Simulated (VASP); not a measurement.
Runs of VASP 6.6.1 on Sr. The structure is that of space group Fm-3m (No. 225), or close to it. The cells are those of the table. 

```tsv
level	potentials or basis	cell	k mesh	cutoff (eV)	smearing	gap on the mesh (eV)	pressure (GPa)
PBEsol	VASP PAW PBE potentials, release 64 (Sr_sv)	a = 4.183, b = 10.247 Å, angles 144.7, 60.0, 90.0°, 1 atom	8 × 4 × 28	520	gaussian 0.1 eV	none	0.0
LDA	VASP PAW LDA potentials, release 64 (Sr_sv)	a = 4.338 Å, angles 60.0°, 1 atom	10 × 10 × 10	500	gaussian 0.05 eV	none	-1.8
PBEsol	VASP PAW PBE potentials, release 64 (Sr_sv)	a = 4.490, b = 4.496, c = 4.513 Å, angles 59.6, 60.1, 59.8°, 1 atom	10 × 10 × 10	520	gaussian 0.05 eV	none	-1.8
PBE	VASP PAW PBE potentials, release 64 (Sr_sv)	a = 4.181 Å, angles 60.0°, 1 atom	10 × 10 × 10	500	gaussian 0.05 eV	none	0.7
r2SCAN	VASP PAW PBE potentials, release 64 (Sr_sv)	a = 4.354 Å, angles 60.0°, 1 atom	10 × 10 × 10	550	gaussian 0.05 eV	none	-0.3
PBEsol	VASP PAW PBE potentials, release 64 (Sr_sv)	a = 4.200 Å, angles 60.0°, 1 atom	10 × 10 × 10	500	gaussian 0.05 eV	none	(a)
PBEsol	VASP PAW PBE potentials, release 64 (Sr_sv)	a = 4.188 Å, angles 60.0°, 1 atom	10 × 10 × 10	500	gaussian 0.05 eV	none	(b)
```

Alike in all rows: task single point; no spin polarisation.

Problem. Fill in the values left out.

Solution. (a) -0.2; (b) -0.1.

Caveats: the PAW data sets were made with another functional, which shifts forces and pressure a little (at least some runs).

A k mesh can miss the band edges, and the runs leave out spin-orbit coupling on Sr.

A gap of «none» marks levels without a gap at the run's occupations.

Wall-clock times: LDA single point, 20 s; PBE single point, 29 s; PBEsol single point (4 runs), 14 s to 8.5 min each; r2SCAN single point, 2.2 min. They ran on one MPI rank of various Intel Xeon processors. Launch command: `mpirun -np 1 vasp_std > vasp.out`. Each time covers all that its run computed. The hosts were shared, so the times are rough.
